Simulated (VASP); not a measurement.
# TePb (Fm-3m) in VASP: a series of runs

The runs below take TePb through single point, with PBE.

Everything below comes from runs of VASP 6.6.1. Logs are shortened: lines on timing, memory, paths and dates and some standing lists are left out, and cuts for length are marked.

### 1 The cell of the first run

It takes space group Fm-3m (No. 225, cubic). Conventional cell: a = 6.569 Å, b = 6.569 Å, c = 6.569 Å, α = 90.00°, β = 90.00°, γ = 90.00°. Pb (site symmetry m-3m) has 6 Te at 3.28 Å within 4.3 Å. Te (site symmetry m-3m) has 6 Pb at 3.28 Å within 4.3 Å.

### 2 Single point, PBE (35.44 Å³/atom)

INCAR

```
ALGO     = Normal         # electronic algorithm
EDIFF    = 1E-6           # SCF threshold, eV
ENCUT    = 500            # plane-wave cutoff, eV
GGA      = PE             # functional
GGA_COMPAT= F            
ISIF     = 2              # what is computed and relaxed
ISMEAR   = 0              # smearing method
LASPH    = T              # aspherical terms in the spheres
LCHARG   = F              # write CHGCAR
LREAL    = F              # projectors in reciprocal space
LWAVE    = F              # write WAVECAR
NBANDS   = 17             # bands
NELM     = 120            # most SCF steps
PREC     = Accurate       # precision mode
SIGMA    = 0.05           # smearing width, eV
```

KPOINTS

```
k-points
0
Gamma
  10 10 10
```

POSCAR

```
TePb
1.0
    0.0000000000      3.2847337506      3.2847337506
    3.2847337506      0.0000000000      3.2847337506
    3.2847337506      3.2847337506      0.0000000000
Pb Te
1 1
Direct
    0.5000000000      0.5000000000      0.5000000000
    0.0000000000      0.0000000000      0.0000000000
```

Potentials or basis: VASP PAW PBE potentials, release 64 (Pb_d, Te).

Launch:

```sh
$ cat potpaw_PBE.64/Pb_d/POTCAR potpaw_PBE.64/Te/POTCAR > POTCAR
$ mpirun -np 1 vasp_std > vasp.out
```

OUTCAR:

```text
EDIFF = 1E-6
   ENCUT = 500
   GGA = PE
   ISIF = 2
   ISMEAR = 0
   LASPH = T
   LREAL = F
   NELM = 120
   PREC = Accurate

 ion  position               nearest neighbor table
   1  0.500  0.500  0.500-   2 3.28   2 3.28   2 3.28   2 3.28   2 3.28   2 3.28
   2  0.000  0.000  0.000-   1 3.28   1 3.28   1 3.28   1 3.28   1 3.28   1 3.28

  LATTYP: Found a face centered cubic cell.
 ALAT       =     6.5694675012

  Lattice vectors:

 A1 = (   0.0000000000,   3.2847337506,   3.2847337506)
 A2 = (   3.2847337506,   0.0000000000,   3.2847337506)
 A3 = (   3.2847337506,   3.2847337506,   0.0000000000)

Analysis of symmetry for initial positions (statically):
=====================================================================
 Subroutine PRICEL returns:
 Original cell was already a primitive cell.

 Routine SETGRP: Setting up the symmetry group for a
 face centered cubic supercell.

 Subroutine GETGRP returns: Found 48 space group operations
 (whereof 48 operations were pure point group operations)
 out of a pool of 48 trial point group operations.

The static configuration has the point symmetry O_h .

Analysis of symmetry for dynamics (positions and initial velocities):
=====================================================================
 Subroutine PRICEL returns:
 Original cell was already a primitive cell.

 Routine SETGRP: Setting up the symmetry group for a
 face centered cubic supercell.

 Subroutine GETGRP returns: Found 48 space group operations
 (whereof 48 operations were pure point group operations)
 out of a pool of 48 trial point group operations.

The dynamic configuration has the point symmetry O_h .

 Subroutine INISYM returns: Found 48 space group operations
 (whereof 48 operations are pure point group operations),
 and found     1 'primitive' translations

----------------------------------------------------------------------------------------

                                     Primitive cell

  volume of cell :      70.8811

  direct lattice vectors                    reciprocal lattice vectors
     0.000000000  3.284733751  3.284733751    -0.152219339  0.152219339  0.152219339
     3.284733751  0.000000000  3.284733751     0.152219339 -0.152219339  0.152219339
     3.284733751  3.284733751  0.000000000     0.152219339  0.152219339 -0.152219339

  length of vectors
     4.645315019  4.645315019  4.645315019     0.263651629  0.263651629  0.263651629

  position of ions in fractional coordinates (direct lattice)
     0.500000000  0.500000000  0.500000000
     0.000000000  0.000000000  0.000000000

  ion indices of the primitive-cell ions
   primitive index   ion index
                 1           1
                 2           2

----------------------------------------------------------------------------------------

 KPOINTS: k-points

Automatic generation of k-mesh.
 Grid dimensions read from file:
 generate k-points for:   10   10   10

 Generating k-lattice:

  Cartesian coordinates                     Fractional coordinates (reciprocal lattice)
    -0.015221934  0.015221934  0.015221934     0.100000000  0.000000000  0.000000000
     0.015221934 -0.015221934  0.015221934     0.000000000  0.100000000  0.000000000
     0.015221934  0.015221934 -0.015221934     0.000000000  0.000000000  0.100000000

  Length of vectors
     0.026365163  0.026365163  0.026365163

  Shift w.r.t. Gamma in fractional coordinates (k-lattice)
     0.000000000  0.000000000  0.000000000

 Subroutine IBZKPT returns following result:
 ===========================================

 Found     47 irreducible k-points:

 Following reciprocal coordinates:
            Coordinates               Weight
  0.000000  0.000000  0.000000      1.000000
  0.100000  0.000000  0.000000      8.000000
  0.200000  0.000000  0.000000      8.000000
  0.300000  0.000000  0.000000      8.000000
  0.400000  0.000000  0.000000      8.000000
  0.500000  0.000000  0.000000      4.000000
[... 16 lines left out ...]
  0.300000  0.300000  0.000000      6.000000
  0.400000  0.300000  0.000000     24.000000
 [... further k-points ...]
   k-points           NKPTS =     47   k-points in BZ     NKDIM =     47   number of bands    NBANDS=     17
   number of dos      NEDOS =    301   number of ions     NIONS =      2
   total plane-waves  NPLWV =  46656
   dimension x,y,z NGX =    36 NGY =   36 NGZ =   36
   dimension x,y,z NGXF=    72 NGYF=   72 NGZF=   72
   ions per type =               1   1
   NGX,Y,Z   is equivalent  to a cutoff of  12.88, 12.88, 12.88 a.u.
   NGXF,Y,Z  is equivalent  to a cutoff of  25.77, 25.77, 25.77 a.u.
 SYSTEM =  unknown system
   PREC   = accura    normal or accurate (medium, high low for compatibility)
   ISTART =      0    job   : 0-new  1-cont  2-samecut
   ICHARG =      2    charge: 1-file 2-atom 10-const
   ISPIN  =      1    spin polarized calculation?
   LNONCOLLINEAR =      F non collinear calculations
   LSORBIT =      F    spin-orbit coupling
   LASPH  =      T    aspherical Exc in radial PAW
   ENCUT  =  500.0 eV  36.75 Ry    6.06 a.u.   8.47  8.47  8.47*2*pi/ulx,y,z
   NELM   =    120;   NELMIN=  2; NELMDL= -5     # of ELM steps
   EDIFF  = 0.1E-05   stopping-criterion for ELM
   LREAL  =      F    real-space projection
   EDIFFG = 0.1E-04   stopping-criterion for IOM
   NSW    =      0    number of steps for IOM
   IBRION =     -1    ionic relax: 0-MD 1-quasi-New 2-CG
   NFREE  =      0    steps in history (QN), initial steepest desc. (CG)
   ISIF   =      2    stress and relaxation
   ISYM   =      2    0-nonsym 1-usesym 2-fastsym
   POTIM  = 0.5000    time-step for ionic-motion
   TEBEG  =    0.0;   TEEND  =   0.0 temperature during run
   PSTRESS=    0.0 pullay stress
   NELECT =      20.0000    total number of electrons
   NUPDOWN=      -1.0000    fix difference up-down
   EMIN   =  10.00;   EMAX   =-10.00  energy-range for DOS
   EFERMI =   0.00;   METHOD = LEGACY
   ISMEAR =     0;   SIGMA  =   0.05  broadening in eV -4-tet -1-fermi 0-gaus
   EFERMI_NEDOS =   21; number of points for ismear=-14 and -15
   IALGO  =     38    algorithm
   IMIX   =      4    mixing-type and parameters
     AMIX     =   0.40;   BMIX     =  1.00
     AMIX_MAG =   1.60;   BMIX_MAG =  1.00
  volume/ion in A,a.u.               =      35.44       239.16
  Fermi-wavevector in a.u.,A,eV,Ry     =   1.073762  2.029116 15.687036  1.152965
  Thomas-Fermi vector in A             =   2.209571
   LORBIT       =      0    0 simple, 1 ext, 2 COOP (PROOUT), +10 PAW based schemes
   GGA     = PE    functional components
   LHFCALC =     F    Hartree Fock is set to
   AEXX    =    0.0000 exact exchange contribution
   IVDW    =     0    specifies the selected vdW correction
   LEPSILON=     F    determine dielectric tensor
   LRPA    =     F    only Hartree local field effects (RPA)
 non-spin polarized calculation
 Gauss-broadening in eV      SIGMA  =   0.05
  energy-cutoff  :      500.00
  volume of cell :       70.88
 maximum number of plane-waves:      1824
 NGX is ok and might be reduce to    36

 number of electron      19.9999999 magnetization

 Free energy of the ion-electron system (eV)
  ---------------------------------------------------
  ext. energy  EPLUGINS =         0.00000000
  ---------------------------------------------------
  free energy    TOTEN  =        -7.52308313 eV

  energy without entropy =       -7.52308313  energy(sigma->0) =       -7.52308313

 E-fermi :   5.2230     XC(G=0):  -9.0791

 val. band max:        4.9936896669   @ k =   0.5000   0.0000   0.0000
 cond. band min:       5.8264748364   @ k =   0.5000   0.0000   0.0000
 fundamental gap:      0.8327851695
 Fermi energy:         5.2230271799

 k-point     1 :       0.0000    0.0000    0.0000
  band No.  band energies     occupation
      1     -11.6475      2.00000
      2     -11.6475      2.00000
      3     -11.6419      2.00000
      4     -11.6419      2.00000
      5     -11.6419      2.00000
      6      -6.6197      2.00000
[... 9 lines left out ...]
     16      10.9089      0.00000
     17      12.4043      0.00000

 k-point     2 :       0.1000    0.0000    0.0000
  band No.  band energies     occupation
      1     -11.6483      2.00000
      2     -11.6483      2.00000
      3     -11.6416      2.00000
      4     -11.6407      2.00000
      5     -11.6407      2.00000
      6      -6.5397      2.00000
[... 9 lines left out ...]
     16      11.0917      0.00000
     17      13.0367      0.00000

 k-point     3 :       0.2000    0.0000    0.0000
  band No.  band energies     occupation
      1     -11.6512      2.00000
      2     -11.6512      2.00000
      3     -11.6410      2.00000
      4     -11.6373      2.00000
      5     -11.6373      2.00000
      6      -6.3060      2.00000
[... 9 lines left out ...]
     16      11.5981      0.00000
     17      14.3545      0.00000

 k-point     4 :       0.3000    0.0000    0.0000
  band No.  band energies     occupation
      1     -11.6549      2.00000
      2     -11.6549      2.00000
      3     -11.6403      2.00000
      4     -11.6327      2.00000
      5     -11.6327      2.00000
      6      -5.9444      2.00000
[... 9 lines left out ...]
     16      12.3906      0.00000
     17      15.6425      0.00000
[... 343 lines left out ...]
      1     -11.6560      2.00000
      2     -11.6557      2.00000
      3     -11.6391      2.00000
      4     -11.6343      2.00000
      5     -11.6314      2.00000
      6      -5.8298      2.00000
[... 9 lines left out ...]
     16      13.5908      0.00000
     17      14.1335      0.00000

 k-point    23 :       0.3000    0.3000    0.0000
  band No.  band energies     occupation
      1     -11.6747      2.00000
      2     -11.6470      2.00000
      3     -11.6415      2.00000
      4     -11.6284      2.00000
      5     -11.6284      2.00000
      6      -5.7540      2.00000
[... 9 lines left out ...]
     16      13.8849      0.00000
     17      14.2732      0.00000

 k-point    24 :       0.4000    0.3000    0.0000
  band No.  band energies     occupation
      1     -11.6806      2.00000
      2     -11.6469      2.00000
      3     -11.6420      2.00000
      4     -11.6261      2.00000
      5     -11.6252      2.00000
      6      -5.4782      2.00000
[... 9 lines left out ...]
     16      14.5935      0.00000
     17      15.1297      0.00000

 [... further k-points ...]

------------------------ aborting loop because EDIFF is reached ----------------------------------------

  FORCE on cell =-STRESS in cart. coord.  units (eV):
  Direction    XX          YY          ZZ          XY          YZ          ZX
  --------------------------------------------------------------------------------------
  -------------------------------------------------------------------------------------
  Total       -0.0242246     -0.0242246     -0.0242246      0.0000000      0.0000000     -0.0000000
  in kB       -0.5475671     -0.5475671     -0.5475671      0.0000000      0.0000000     -0.0000000
  external PRESSURE =      -0.5475671 kB  Pullay stress =       0.0000000 kB

 VOLUME and BASIS-vectors are now :
 -----------------------------------------------------------------------------
  energy-cutoff  :      500.00
  volume of cell :       70.88
      direct lattice vectors                 reciprocal lattice vectors
     0.000000000  3.284733751  3.284733751    -0.152219339  0.152219339  0.152219339
     3.284733751  0.000000000  3.284733751     0.152219339 -0.152219339  0.152219339
     3.284733751  3.284733751  0.000000000     0.152219339  0.152219339 -0.152219339

 POSITION                                       TOTAL-FORCE (eV/Angst)
 -----------------------------------------------------------------------------------
      3.28473      3.28473      3.28473        -0.000000     -0.000000     -0.000000
      0.00000      0.00000      0.00000         0.000000      0.000000      0.000000
 -----------------------------------------------------------------------------------
    total drift:                                0.000000      0.000000      0.000000

  FREE ENERGIE OF THE ION-ELECTRON SYSTEM (eV)
  ---------------------------------------------------
  free  energy   TOTEN  =        -7.5230831317 eV

  energy  without entropy=       -7.5230831317  energy(sigma->0) =       -7.52308313
```

Run time: 42 s. Hardware: 1 thread of Intel Xeon 8481C, shared host; peak memory 0.23 GiB.

Results:

```yaml
Free_energy: -7.5231 eV
Pressure: -0.1 GPa
Band_gap_on_the_k_mesh: 0.83 eV
```

Caveat: spin-orbit coupling is left out, which moves the levels of the heavy elements. A k mesh can miss the band edges.

### 3 Single point, PBE (34.36 Å³/atom)

This run uses another cell than the first one, of 34.36 Å³/atom.

INCAR

```
SYSTEM = TePb
PREC = Accurate
ENCUT = 500
EDIFF = 1E-6
ISMEAR = 0
SIGMA = 0.05
LREAL = .FALSE.
LASPH = .TRUE.
NELM = 120
ALGO = Normal
ISIF = 2
LWAVE = .FALSE.
LCHARG = .FALSE.
GGA = PE
NBANDS = 17
GGA_COMPAT = .FALSE.
```

KPOINTS

```
Automatic mesh
0
G
  10 10 10
  0 0 0
```

POSCAR

```
TePb
1.0
    0.0000000000      3.2508604202      3.2508604202
    3.2508604202      0.0000000000      3.2508604202
    3.2508604202      3.2508604202      0.0000000000
Pb Te
1 1
Direct
    0.5000000000      0.5000000000      0.5000000000
    0.0000000000      0.0000000000      0.0000000000
```

Potentials or basis: VASP PAW PBE potentials, release 64 (Pb_d, Te).

Launch:

```sh
$ cat potpaw_PBE.64/Pb_d/POTCAR potpaw_PBE.64/Te/POTCAR > POTCAR
$ mpirun -np 1 vasp_std > vasp.out
```

Run time: 42 s. Hardware: 1 thread of Intel Xeon 8481C, shared host; peak memory 0.23 GiB.

It converged, with:

```
Free energy            : -7.5147 eV
Pressure               : 1.2 GPa
Band gap on the k mesh : 0.77 eV
```

Levels at points of the mesh, in eV from the valence-band top:
```
           k point  band 6  band 7  band 8  band 9  band 10  band 11  band 12  band 13  band 14  band 15
(0.00, 0.00, 0.00)  -11.86   -5.64   -1.27   -1.27    -1.27     4.06     4.06     4.06     5.84     5.84
(0.50, 0.00, 0.00)  -10.48   -8.49   -0.83   -0.83     0.00     0.77     1.32     1.32     8.37     9.21
(0.50, 0.50, 0.00)  -10.25   -7.26   -4.35   -2.69    -2.69     3.37     5.41     5.41     6.61    10.06
```

Caveat: spin-orbit coupling is left out, which moves the levels of the heavy elements.

### 4 Single point, PBE

This run uses another cell than the first one, of 33.94 Å³/atom.

INCAR

```
PREC = Accurate ; ENCUT = 500
EDIFF = 1E-6 ; ISMEAR = 0
SIGMA = 0.05 ; LREAL = F
LASPH = T ; NELM = 120
ALGO = Normal ; ISIF = 2
LWAVE = F ; LCHARG = F
GGA = PE ; NBANDS = 17
GGA_COMPAT = F
```

KPOINTS

```
Automatic mesh
0
Gamma
  10 10 10
```

POSCAR

```
TePb
1.0
    0.0000000000      3.2377225259      3.2377225259
    3.2377225259      0.0000000000      3.2377225259
    3.2377225259      3.2377225259      0.0000000000
Pb Te
1 1
Direct
    0.5000000000      0.5000000000      0.5000000000
    0.0000000000      0.0000000000      0.0000000000
```

Launch:

```sh
$ cat potpaw_PBE.64/Pb_d/POTCAR potpaw_PBE.64/Te/POTCAR > POTCAR
$ mpirun -np 1 vasp_std > vasp.out
```

Run time: 56 s. Hardware: 1 thread of Intel Xeon 8481C, shared host; peak memory 0.23 GiB.

The run converged. Its results:

* Free energy: -7.5067 eV
* Pressure: 1.8 GPa
* Band gap on the k mesh: 0.75 eV

Levels at points of the mesh, in eV from the valence-band top:
| k point | band 8 | band 9 | band 10 | band 11 | band 12 | band 13 |
| --- | --- | --- | --- | --- | --- | --- |
| (0.00, 0.00, 0.00) | -1.32 | -1.32 | -1.32 | 4.07 | 4.07 | 4.07 |
| (0.50, 0.00, 0.00) | -0.87 | -0.87 | 0.00 | 0.75 | 1.29 | 1.29 |
| (0.50, 0.50, 0.00) | -4.45 | -2.76 | -2.76 | 3.32 | 5.45 | 5.45 |

Caveat: spin-orbit coupling is left out, which moves the levels of the heavy elements.

### 5 Summary

```csv
cell,gap on the mesh (eV),pressure (GPa)
"a = 4.645 Å, angles 60.0°, 2 atoms",0.83,-0.1
"a = 4.597 Å, angles 60.0°, 2 atoms",0.77,1.2
"a = 4.579 Å, angles 60.0°, 2 atoms",0.75,1.8
```

Alike in all rows: task single point; level PBE; potentials or basis VASP PAW PBE potentials, release 64 (Pb_d, Te); no spin polarisation; k mesh 10 × 10 × 10; cutoff (eV) 500; smearing gaussian 0.05 eV.

Caveats: spin-orbit coupling is left out, which moves the levels of the heavy elements.

Total energies depend on the potentials used, so only differences within one code and one set of settings carry meaning.
